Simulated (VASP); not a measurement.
Here is a VASP 6.6.1 calculation.

Contents of INCAR:

```
ALGO = Normal
EDIFF = 1E-7
EDIFFG = -0.08
ENCUT = 600
GGA = PE
GGA_COMPAT = False
IBRION = 2
ISIF = 3
ISMEAR = 0
LASPH = True
LCHARG = False
LREAL = False
LWAVE = False
NELM = 120
NELMIN = 4
NSW = 36
PREC = Accurate
SIGMA = 0.2
```

File KPOINTS:

```
k-points
0
Gamma
  4 4 4
```

POSCAR

```
GaOs4
1.0
    4.2971986500      0.0000000000      0.0000000000
    0.0000000000      4.2971986500      0.0000000000
    0.0000000000      0.0000000000      4.2971986500
Ga Os
1 4
Direct
    0.5000000000      0.5000000000      0.5000000000
    0.0000000000      0.0000000000      0.0000000000
    0.5000000000      0.5000000000      0.0000000000
    0.5000000000      0.0000000000      0.5000000000
    0.0000000000      0.5000000000      0.5000000000
```

Potentials or basis: VASP PAW PBE potentials, release 64 (Ga_d, Os).

The run is started by

```bash
$ cat potpaw_PBE.64/Ga_d/POTCAR potpaw_PBE.64/Os/POTCAR > POTCAR
$ mpirun -np 1 vasp_std > vasp.out
```

Question: What does it give for the space group after relaxing (to 0.1 Å)?

Answer: Pm-3m (No. 221).

Question: Predict the relaxed volume.

Answer: 17.20 Å³/atom.

Question: What does it give for the relaxed cell?

Answer: a = 4.414 Å, b = 4.414 Å, c = 4.414 Å, α = 90.00°, β = 90.00°, γ = 90.00°.

The path:
```csv
step,energy change (eV),largest force (eV/Å),pressure (GPa),volume (Å³)
1,0.0000,0.0000,19.95,79.35
2,1.3127,0.0000,-24.22,104.28
3,-0.3759,0.0000,-1.21,86.45
4,-0.3779,0.0000,-0.15,85.99
```

Caveat: the k points lie up to 0.36 Å⁻¹ apart in the final cell, too coarse for converged energies and pressures of a metal.

The PBE cell relaxation behind this (5 atoms in its input) took 2.1 min of wall time on one MPI rank of Intel Xeon (Emerald Rapids). The host was shared with other jobs.
